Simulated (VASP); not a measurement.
# TaN in VASP: further runs, part 2 of 2

VASP 6.6.1.

## Step 5: Single point, PBEsol

This run uses another cell than the first one, of 10.47 Å³/atom.

Contents of INCAR:

```
PREC     = Accurate       # precision mode
ENCUT    = 520            # plane-wave cutoff, eV
EDIFF    = 1E-6           # SCF threshold, eV
ISMEAR   = 0              # smearing method
SIGMA    = 0.1            # smearing width, eV
LREAL    = False          # projectors in reciprocal space
LASPH    = True           # aspherical terms in the spheres
NELM     = 60             # most SCF steps
ALGO     = Normal         # electronic algorithm
ISIF     = 2              # what is computed and relaxed
LWAVE    = False          # write WAVECAR
LCHARG   = False          # write CHGCAR
GGA      = PS             # functional
NBANDS   = 24             # bands
```

Contents of KPOINTS:

```
Automatic mesh
0
Gamma
  16 16 12
```

Contents of POSCAR:

```
TaN
1.0
    2.1878447052      2.1878447052      0.0000000000
   -2.1878447052      2.1878447052      0.0000000000
    0.0000000000      0.0000000000      4.3756894105
Ta N
2 2
Direct
    0.5000000000      0.5000000000      0.0000000000
    0.0000000000      0.0000000000      0.5000000000
    0.0000000000      0.0000000000      0.0000000000
    0.5000000000      0.5000000000      0.5000000000
```

Potentials or basis: VASP PAW PBE potentials, release 64 (Ta_pv, N).

On the command line:

```
> cat potpaw_PBE.64/Ta_pv/POTCAR potpaw_PBE.64/N/POTCAR > POTCAR
> mpirun -np 1 vasp_std > vasp.out
```

OUTCAR:

```text
PREC = Accurate
   ENCUT = 520
   EDIFF = 1E-6
   ISMEAR = 0
   LREAL = False
   LASPH = True
   NELM = 60
   ISIF = 2
   GGA = PS

 ion  position               nearest neighbor table
   1  0.500  0.500  0.000-   3 2.19   3 2.19   3 2.19   3 2.19   4 2.19   4 2.19   2 3.09   2 3.09
                             2 3.09   2 3.09   2 3.09   2 3.09   2 3.09   2 3.09
   2  0.000  0.000  0.500-   4 2.19   4 2.19   4 2.19   4 2.19   3 2.19   3 2.19   1 3.09   1 3.09
                             1 3.09   1 3.09   1 3.09   1 3.09   1 3.09   1 3.09
   3  0.000  0.000  0.000-   1 2.19   1 2.19   1 2.19   1 2.19   2 2.19   2 2.19
[... 869 lines left out ...]
  -------------------------------------------------------------------------------------
  Total        0.2460841      0.2460841      0.2838509      0.0000000      0.0000000      0.0000000
  in kB        9.4120615      9.4120615     10.8565369      0.0000000      0.0000000      0.0000000
  external PRESSURE =       9.8935533 kB  Pullay stress =       0.0000000 kB

 VOLUME and BASIS-vectors are now :
 -----------------------------------------------------------------------------
  energy-cutoff  :      520.00
  volume of cell :       41.89
      direct lattice vectors                 reciprocal lattice vectors
     2.187844705  2.187844705  0.000000000     0.228535416  0.228535416  0.000000000
    -2.187844705  2.187844705  0.000000000    -0.228535416  0.228535416  0.000000000
     0.000000000  0.000000000  4.375689410     0.000000000  0.000000000  0.228535416

 POSITION                                       TOTAL-FORCE (eV/Angst)
 -----------------------------------------------------------------------------------
      0.00000      2.18784      0.00000         0.000000     -0.000000      0.000000
      0.00000      0.00000      2.18784         0.000000      0.000000     -0.000000
      0.00000      0.00000      0.00000        -0.000000     -0.000000     -0.000000
      0.00000      2.18784      2.18784        -0.000000      0.000000      0.000000
 -----------------------------------------------------------------------------------
    total drift:                                0.000000     -0.000000     -0.000000

  FREE ENERGIE OF THE ION-ELECTRON SYSTEM (eV)
  ---------------------------------------------------
  free  energy   TOTEN  =       -46.4247220619 eV

  energy  without entropy=      -46.4149713327  energy(sigma->0) =      -46.41984670
```

OSZICAR:

```text
N       E                     dE             d eps       ncg     rms          rms(c)
DAV:   1     0.255362301660E+03    0.25536E+03   -0.17421E+04 15120   0.142E+03
DAV:   2    -0.392725215349E+02   -0.29463E+03   -0.28067E+03 17928   0.408E+02
DAV:   3    -0.518517833619E+02   -0.12579E+02   -0.12325E+02 19416   0.794E+01
DAV:   4    -0.520051424509E+02   -0.15336E+00   -0.15268E+00 16664   0.900E+00
DAV:   5    -0.520073943030E+02   -0.22519E-02   -0.22506E-02 19920   0.862E-01    0.355E+01
DAV:   6    -0.466656013166E+02    0.53418E+01   -0.20677E+01 17904   0.314E+01    0.154E+01
DAV:   7    -0.464883423685E+02    0.17726E+00   -0.94920E-01 16712   0.698E+00    0.923E+00
DAV:   8    -0.464322932759E+02    0.56049E-01   -0.22521E-01 18752   0.333E+00    0.122E+00
DAV:   9    -0.464250482157E+02    0.72451E-02   -0.22995E-02 18208   0.896E-01    0.224E-01
DAV:  10    -0.464248169858E+02    0.23123E-03   -0.17100E-03 18592   0.392E-01    0.110E-01
DAV:  11    -0.464247213950E+02    0.95591E-04   -0.30430E-04 18568   0.121E-01    0.655E-03
DAV:  12    -0.464247225009E+02   -0.11060E-05   -0.16314E-05 16784   0.297E-02    0.405E-03
DAV:  13    -0.464247220619E+02    0.43902E-06   -0.19609E-07 10056   0.357E-03
   1 F= -.46424722E+02 E0= -.46419847E+02  d E =-.975073E-02
```

Run time: 92 s. Hardware: 1 thread of Intel Xeon 6975P-C (Granite Rapids), shared host; peak memory 0.36 GiB.

What came out:

| Quantity | Value |
| --- | --- |
| Free energy | -46.4247 eV |
| Pressure | 1.0 GPa |
| Band gap on the k mesh | zero (bands 16 and 17 overlap by 4.13 eV) |

Caveat: the PAW data sets were made with another functional, which shifts forces and pressure a little; spin-orbit coupling is left out, which moves the levels of the heavy elements.

## Step 6: The runs side by side

| cell | gap on the mesh (eV) | pressure (GPa) |
| --- | --- | --- |
| a = 3.140, b = 3.140, c = 4.441 Å, 4 atoms | none | -13.7 |
| a = 3.048, b = 3.048, c = 4.406 Å, 4 atoms | none | 10.3 |
| a = 3.048, b = 3.048, c = 4.415 Å, 4 atoms | none | 9.6 |
| a = 3.094, b = 3.094, c = 4.376 Å, 4 atoms | none | 1.0 |

Alike in all rows: task single point; level PBEsol; potentials or basis VASP PAW PBE potentials, release 64 (Ta_pv, N); no spin polarisation; k mesh 16 × 16 × 12; cutoff (eV) 520; smearing gaussian 0.1 eV.

Caveats: the PAW data sets were made with another functional, which shifts forces and pressure a little; spin-orbit coupling is left out, which moves the levels of the heavy elements; the cell stands under tension (at least some runs); the stress differs along the axes, from 1 to 15 GPa (at least some runs); the stress differs along the axes, from -0 to 15 GPa (at least some runs).

Total energies depend on the potentials used, so only differences within one code and one set of settings carry meaning.
